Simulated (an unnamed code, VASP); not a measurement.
# Rb in VASP and in the unnamed code

```xyz
1
Lattice="3.3522 0.0000 0.0000 0.0000 3.3522 0.0000 0.0000 0.0000 3.3522" Properties=species:S:1:pos:R:3 pbc="T T T"
Rb    0.0000    0.0000    0.0000
```

Change from the starting cell: volume scaled by 0.45, LAPW.

Alike in both runs: task single point; functional LDA; k mesh 10 × 10 × 10; occupations fermi-dirac, width 0.05 eV; no spin polarisation.

|  | VASP | unnamed code |
| --- | --- | --- |
| version | VASP 6.6.1 | unnamed code |
| potentials or method | VASP PAW LDA potentials, release 64 (Rb_sv), cutoff 520 eV | all-electron LAPW, scalar-relativistic |

```tsv
	VASP	unnamed code	unnamed code less VASP
pressure (GPa)	6.9	6.9	-0.03
```

LDA's correlation is that of Perdew and Zunger in VASP and of Perdew and Wang (1992) in the unnamed code. The unnamed code ran all-electron here, and VASP with PAW potentials.

Time and hardware:

- unnamed code: 5.3 s of wall time on 1 thread of an Arm Neoverse V1, started by `dft run input.yaml --threads 1 --pin off --max-ram 2048MiB --backend cpu --events-out ev --progress --plain --runs-dir out`.

Each time is that of a single run on a shared host, so it is rough. A time includes anything else that the run computed. The unnamed code was a development build.
